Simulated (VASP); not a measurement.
# Cu12CO in VASP: single point with PBE+D3(BJ)

Aim: the single point of Cu12CO with PBE+D3(BJ).

Everything below comes from runs of VASP 6.6.1. Logs are shortened: lines on timing, memory, paths and dates and some standing lists are left out, and cuts for length are marked.

### 1 The cell of the first run

The cell holds a slab with vacuum, 14 atoms: a = 5.039 Å, b = 5.039 Å, c = 22.872 Å, α = 90.00°, β = 90.00°, γ = 120.00°.

### 2 Single point, PBE+D3(BJ)

Contents of INCAR:

```
PREC = Accurate
ENCUT = 520
EDIFF = 1E-6
ISMEAR = 0
SIGMA = 0.1
LREAL = False
LASPH = True
NELM = 60
ALGO = Fast
ISIF = 2
LWAVE = False
LCHARG = True
LDIPOL = True
IDIPOL = 3
DIPOL = 0.5 0.5 0.300
GGA = PE
IVDW = 12
LELF = True
LVHAR = True
LVACPOTAV = True
NBANDS = 84
```

Contents of KPOINTS:

```
Automatic mesh
0
Gamma
  6 6 1
```

Contents of POSCAR:

```
Cu12CO
1.0
    5.0393684011      0.0000000000      0.0000000000
   -2.5196842005      4.3642210544      0.0000000000
    0.0000000000      0.0000000000     22.8721943999
Cu O C
12 1 1
Direct
    0.3333333333      0.1666666667      0.1748848375
    0.3333333333      0.6666666667      0.1748848375
    0.8333333333      0.1666666667      0.1748848375
    0.8333333333      0.6666666667      0.1748848375
    0.1666666667      0.3333333333      0.2649977796
    0.1666666667      0.8333333333      0.2649977796
    0.6666666667      0.3333333333      0.2649977796
    0.6666666667      0.8333333333      0.2649977796
    0.0000000000      0.0000000000      0.3551121619
    0.0000000000      0.5000000000      0.3551121619
    0.5000000000      0.0000000000      0.3551121619
    0.5000000000      0.5000000000      0.3551121619
    0.2500000000      0.1666666667      0.4862757900
    0.2500000000      0.1666666667      0.5365551807
```

Potentials or basis: VASP PAW PBE potentials, release 64 (Cu, O, C).

The run is started by

```console
$ cat potpaw_PBE.64/Cu/POTCAR potpaw_PBE.64/O/POTCAR potpaw_PBE.64/C/POTCAR > POTCAR
$ mpirun -np 1 vasp_std > vasp.out
```

OUTCAR:

```text
PREC = Accurate
   ENCUT = 520
   EDIFF = 1E-6
   ISMEAR = 0
   LREAL = False
   LASPH = True
   NELM = 60
   ISIF = 2
   GGA = PE
   IVDW = 12
 IVDW          = 12

 ion  position               nearest neighbor table
   1  0.333  0.167  0.175-   2 2.52   2 2.52   3 2.52   3 2.52   4 2.52   4 2.52   5 2.52   6 2.52
                             7 2.52
   2  0.333  0.667  0.175-   1 2.52   1 2.52   4 2.52   4 2.52   3 2.52   3 2.52   6 2.52   5 2.52
                             8 2.52
   3  0.833  0.167  0.175-   4 2.52   4 2.52   1 2.52   1 2.52   2 2.52   2 2.52   7 2.52   8 2.52
                             5 2.52
   4  0.833  0.667  0.175-   3 2.52   3 2.52   2 2.52   2 2.52   1 2.52   1 2.52   8 2.52   7 2.52
                             6 2.52
   5  0.167  0.333  0.265-   6 2.52   6 2.52   7 2.52   7 2.52   8 2.52   8 2.52   1 2.52   2 2.52
                             3 2.52   9 2.52  12 2.52  10 2.52
   6  0.167  0.833  0.265-   5 2.52   5 2.52   8 2.52   8 2.52   7 2.52   7 2.52   2 2.52   1 2.52
                             4 2.52  10 2.52  11 2.52   9 2.52
   7  0.667  0.333  0.265-   8 2.52   8 2.52   5 2.52   5 2.52   6 2.52   6 2.52   3 2.52   4 2.52
                             1 2.52  11 2.52  10 2.52  12 2.52
   8  0.667  0.833  0.265-   7 2.52   7 2.52   6 2.52   6 2.52   5 2.52   5 2.52   4 2.52   3 2.52
                             2 2.52  12 2.52   9 2.52  11 2.52
   9  0.000  0.000  0.355-  10 2.52  10 2.52  11 2.52  11 2.52  12 2.52  12 2.52   5 2.52   8 2.52
                             6 2.52
  10  0.000  0.500  0.355-   9 2.52   9 2.52  12 2.52  12 2.52  11 2.52  11 2.52   6 2.52   7 2.52
                             5 2.52
  11  0.500  0.000  0.355-  12 2.52  12 2.52   9 2.52   9 2.52  10 2.52  10 2.52   7 2.52   6 2.52
                             8 2.52
  12  0.500  0.500  0.355-  11 2.52  11 2.52  10 2.52  10 2.52   9 2.52   9 2.52   8 2.52   5 2.52
                             7 2.52
  13  0.250  0.167  0.486-  14 1.15
  14  0.250  0.167  0.537-  13 1.15

  LATTYP: Found a hexagonal cell.
 ALAT       =     5.0393684011
 C/A-ratio  =     4.5387025872

  Lattice vectors:

 A1 = (   5.0393684011,   0.0000000000,   0.0000000000)
 A2 = (  -2.5196842005,   4.3642210544,   0.0000000000)
 A3 = (   0.0000000000,   0.0000000000,  22.8721943999)

Analysis of symmetry for initial positions (statically):
=====================================================================
 Subroutine PRICEL returns:
 Original cell was already a primitive cell.

 Routine SETGRP: Setting up the symmetry group for a
 hexagonal supercell.

 Subroutine GETGRP returns: Found  1 space group operations
 (whereof  1 operations were pure point group operations)
 out of a pool of 24 trial point group operations.

The static configuration has the point symmetry C_1 .

Analysis of symmetry for dynamics (positions and initial velocities):
=====================================================================
 Subroutine PRICEL returns:
 Original cell was already a primitive cell.

 Routine SETGRP: Setting up the symmetry group for a
 hexagonal supercell.

 Subroutine GETGRP returns: Found  1 space group operations
 (whereof  1 operations were pure point group operations)
 out of a pool of 24 trial point group operations.

The dynamic configuration has the point symmetry C_1 .

 Subroutine INISYM returns: Found  1 space group operations
 (whereof  1 operations are pure point group operations),
 and found     1 'primitive' translations

----------------------------------------------------------------------------------------

                                     Primitive cell

  volume of cell :     503.0263

  direct lattice vectors                    reciprocal lattice vectors
     5.039368401  0.000000000  0.000000000     0.198437566  0.114567982  0.000000000
    -2.519684200  4.364221054  0.000000000     0.000000000  0.229135964  0.000000000
     0.000000000  0.000000000 22.872194400     0.000000000  0.000000000  0.043721209

  length of vectors
     5.039368401  5.039368401 22.872194400     0.229135964  0.229135964  0.043721209

  position of ions in fractional coordinates (direct lattice)
     0.333333333  0.166666667  0.174884838
     0.333333333  0.666666667  0.174884838
     0.833333333  0.166666667  0.174884838
     0.833333333  0.666666667  0.174884838
     0.166666667  0.333333333  0.264997780
     0.166666667  0.833333333  0.264997780
     0.666666667  0.333333333  0.264997780
     0.666666667  0.833333333  0.264997780
     0.000000000  0.000000000  0.355112162
     0.000000000  0.500000000  0.355112162
     0.500000000  0.000000000  0.355112162
     0.500000000  0.500000000  0.355112162
     0.250000000  0.166666667  0.486275790
     0.250000000  0.166666667  0.536555181

  ion indices of the primitive-cell ions
   primitive index   ion index
                 1           1
                 2           2
                 3           3
                 4           4
                 5           5
                 6           6
                 7           7
                 8           8
                 9           9
                10          10
                11          11
                12          12
                13          13
                14          14

----------------------------------------------------------------------------------------

 KPOINTS: Automatic mesh

Automatic generation of k-mesh.
 Grid dimensions read from file:
 generate k-points for:    6    6    1

 Generating k-lattice:

  Cartesian coordinates                     Fractional coordinates (reciprocal lattice)
     0.033072928  0.019094664  0.000000000     0.166666667  0.000000000  0.000000000
     0.000000000  0.038189327  0.000000000     0.000000000  0.166666667  0.000000000
     0.000000000  0.000000000  0.043721209     0.000000000  0.000000000  1.000000000

  Length of vectors
     0.038189327  0.038189327  0.043721209

  Shift w.r.t. Gamma in fractional coordinates (k-lattice)
     0.000000000  0.000000000  0.000000000

 Subroutine IBZKPT returns following result:
 ===========================================

 Found     20 irreducible k-points:

 Following reciprocal coordinates:
            Coordinates               Weight
  0.000000  0.000000  0.000000      1.000000
  0.166667  0.000000  0.000000      2.000000
  0.000000  0.166667  0.000000      2.000000
 -0.166667  0.166667  0.000000      2.000000
  0.333333 -0.000000  0.000000      2.000000
  0.000000  0.333333  0.000000      2.000000
[... 12 lines left out ...]
  0.500000 -0.166667  0.000000      2.000000
  0.333333  0.333333  0.000000      2.000000
   k-points           NKPTS =     20   k-points in BZ     NKDIM =     20   number of bands    NBANDS=     84
   number of dos      NEDOS =    301   number of ions     NIONS =     14
   total plane-waves  NPLWV = 288000
   dimension x,y,z NGX =    40 NGY =   40 NGZ =  180
   dimension x,y,z NGXF=    80 NGYF=   80 NGZF=  360
   ions per type =              12   1   1
   NGX,Y,Z   is equivalent  to a cutoff of  13.20, 13.20, 13.08 a.u.
   NGXF,Y,Z  is equivalent  to a cutoff of  26.39, 26.39, 26.17 a.u.
 SYSTEM =  unknown system
   PREC   = accura    normal or accurate (medium, high low for compatibility)
   ISTART =      0    job   : 0-new  1-cont  2-samecut
   ICHARG =      2    charge: 1-file 2-atom 10-const
   ISPIN  =      1    spin polarized calculation?
   LNONCOLLINEAR =      F non collinear calculations
   LSORBIT =      F    spin-orbit coupling
   LASPH  =      T    aspherical Exc in radial PAW
   ENCUT  =  520.0 eV  38.22 Ry    6.18 a.u.   9.37  9.37 42.53*2*pi/ulx,y,z
   NELM   =     60;   NELMIN=  2; NELMDL= -5     # of ELM steps
   EDIFF  = 0.1E-05   stopping-criterion for ELM
   LREAL  =      F    real-space projection
   EDIFFG = 0.1E-04   stopping-criterion for IOM
   NSW    =      0    number of steps for IOM
   IBRION =     -1    ionic relax: 0-MD 1-quasi-New 2-CG
   NFREE  =      0    steps in history (QN), initial steepest desc. (CG)
   ISIF   =      2    stress and relaxation
   ISYM   =      2    0-nonsym 1-usesym 2-fastsym
   POTIM  = 0.5000    time-step for ionic-motion
   TEBEG  =    0.0;   TEEND  =   0.0 temperature during run
   PSTRESS=    0.0 pullay stress
   NELECT =     142.0000    total number of electrons
   NUPDOWN=      -1.0000    fix difference up-down
   EMIN   =  10.00;   EMAX   =-10.00  energy-range for DOS
   EFERMI =   0.00;   METHOD = LEGACY
   ISMEAR =     0;   SIGMA  =   0.10  broadening in eV -4-tet -1-fermi 0-gaus
   EFERMI_NEDOS =   21; number of points for ismear=-14 and -15
   IALGO  =     68    algorithm
   IMIX   =      4    mixing-type and parameters
     AMIX     =   0.40;   BMIX     =  1.00
     AMIX_MAG =   1.60;   BMIX_MAG =  1.00
  volume/ion in A,a.u.               =      35.93       242.47
  Fermi-wavevector in a.u.,A,eV,Ry     =   1.073925  2.029424 15.691809  1.153315
  Thomas-Fermi vector in A             =   2.209739
   LORBIT       =      0    0 simple, 1 ext, 2 COOP (PROOUT), +10 PAW based schemes
   GGA     = PE    functional components
   LHFCALC =     F    Hartree Fock is set to
   AEXX    =    0.0000 exact exchange contribution
   IVDW    =    12    specifies the selected vdW correction
   LEPSILON=     F    determine dielectric tensor
   LRPA    =     F    only Hartree local field effects (RPA)
 non-spin polarized calculation
 RMM-DIIS sequential band-by-band and
 Gauss-broadening in eV      SIGMA  =   0.10
  energy-cutoff  :      520.00
  volume of cell :      503.03
 maximum number of plane-waves:     13633
 NGX is ok and might be reduce to    40

 number of electron     141.9999973 magnetization

 dipolmoment           0.000000      0.000000     -0.004791 electrons x Angstroem

 Free energy of the ion-electron system (eV)
  ---------------------------------------------------
  ext. energy  EPLUGINS =         0.00000000
  ---------------------------------------------------
  free energy    TOTEN  =       -55.65813020 eV

  energy without entropy =      -55.58275735  energy(sigma->0) =      -55.62044378

 E-fermi :  -0.8617     XC(G=0):  -4.9659

 val. band max:       -0.8807031565   @ k =   0.1667   0.0000   0.0000
 cond. band min:      -0.8503064084   @ k =   0.1667   0.0000   0.0000
 fundamental gap:      0.0303967481
 Fermi energy:        -0.8617369651

 k-point     1 :       0.0000    0.0000    0.0000
  band No.  band energies     occupation
      1     -25.6564      2.00000
      2     -10.6362      2.00000
      3      -9.7406      2.00000
      4      -8.1633      2.00000
      5      -8.1606      2.00000
      6      -7.6914      2.00000
[... 75 lines left out ...]
     82       3.6477      0.00000
     83       3.8395      0.00000

 k-point     2 :       0.1667    0.0000    0.0000
  band No.  band energies     occupation
      1     -25.6562      2.00000
      2     -10.6321      2.00000
      3      -9.5149      2.00000
      4      -8.1773      2.00000
      5      -8.1641      2.00000
      6      -7.4794      2.00000
[... 75 lines left out ...]
     82       3.8716      0.00000
     83       4.1443      0.00000
[... 1460 lines left out ...]
     82       4.3756      0.00000
     83       4.7120      0.00000

 k-point    20 :       0.3333    0.3333    0.0000
  band No.  band energies     occupation
      1     -25.6553      2.00000
      2     -10.6202      2.00000
      3      -8.2018      2.00000
      4      -8.1991      2.00000
      5      -7.2783      2.00000
      6      -7.2778      2.00000
[... 75 lines left out ...]
     82       3.4577      0.00000
     83       4.0782      0.00000
 [bands above 83 left out]

------------------------ aborting loop because EDIFF is reached ----------------------------------------

 Edisp (eV)   -4.91848

 E8    (eV) :    -2.1864

  FORCE on cell =-STRESS in cart. coord.  units (eV):
  Direction    XX          YY          ZZ          XY          YZ          ZX
  --------------------------------------------------------------------------------------
  -------------------------------------------------------------------------------------
  Total      -3.08807    -3.09030     0.03766    -0.01412    -0.00499    -0.00952
  in kB      -9.83575    -9.84283     0.11996    -0.04498    -0.01590    -0.03032
  external pressure =       -6.52 kB  Pullay stress =        0.00 kB

 VOLUME and BASIS-vectors are now :
 -----------------------------------------------------------------------------
  energy-cutoff  :      520.00
  volume of cell :      503.03
      direct lattice vectors                 reciprocal lattice vectors
     5.039368401  0.000000000  0.000000000     0.198437566  0.114567982  0.000000000
    -2.519684200  4.364221054  0.000000000     0.000000000  0.229135964  0.000000000
     0.000000000  0.000000000 22.872194400     0.000000000  0.000000000  0.043721209

 POSITION                                       TOTAL-FORCE (eV/Angst)
 -----------------------------------------------------------------------------------
      1.25984      0.72737      4.00000         0.000644      0.000121     -0.053575
     -0.00000      2.90948      4.00000         0.000859      0.001061     -0.038332
      3.77953      0.72737      4.00000        -0.000882     -0.000490     -0.039937
      2.51968      2.90948      4.00000        -0.000195     -0.000432     -0.038799
      0.00000      1.45474      6.06108         0.006052     -0.004977      0.004305
     -1.25984      3.63685      6.06108        -0.001550      0.007681      0.003986
      2.51968      1.45474      6.06108        -0.006085     -0.003230      0.003710
      1.25984      3.63685      6.06108         0.001756      0.000780     -0.001118
      0.00000      0.00000      8.12219        -0.023476     -0.020674      0.004718
     -1.25984      2.18211      8.12219        -0.009771      0.002429      0.037735
      2.51968      0.00000      8.12219         0.025612     -0.011510      0.016612
      1.25984      2.18211      8.12219         0.009301      0.031119      0.010613
      0.83989      0.72737     11.12219        -0.002759     -0.002231      0.766323
      0.83989      0.72737     12.27219         0.000496      0.000354     -0.676241
 -----------------------------------------------------------------------------------
    total drift:                                0.000207     -0.000475     -0.007826

  FREE ENERGIE OF THE ION-ELECTRON SYSTEM (eV)
  ---------------------------------------------------
  free  energy   TOTEN  =       -60.5766133727 eV

  energy  without entropy=      -60.5012405241  energy(sigma->0) =      -60.53892695

 vacuum level on the upper side and lower side of the slab         3.887         3.927
```

It took 42 min on 1 thread of AMD EPYC 9755, shared host; peak memory 0.93 GiB.

Results:

```yaml
Free_energy: -60.5766 eV
Largest_force: 0.766 eV/Å
Band_gap_on_the_k_mesh: zero (bands 71 and 72 overlap by 0.41 eV)
Dispersion_energy_per_atom: -0.351 eV
```

Forces in eV/Å, atoms in the order of the input:
```
Cu   0.001  0.000 -0.054
Cu   0.001  0.001 -0.038
Cu  -0.001  0.000 -0.040
Cu   0.000  0.000 -0.039
Cu   0.006 -0.005  0.004
Cu  -0.002  0.008  0.004
Cu  -0.006 -0.003  0.004
Cu   0.002  0.001 -0.001
Cu  -0.023 -0.021  0.005
Cu  -0.010  0.002  0.038
Cu   0.026 -0.012  0.017
Cu   0.009  0.031  0.011
O   -0.003 -0.002  0.766
C    0.000  0.000 -0.676
```

The gap in the log of VASP goes by the Fermi energy; the results here count the filled bands.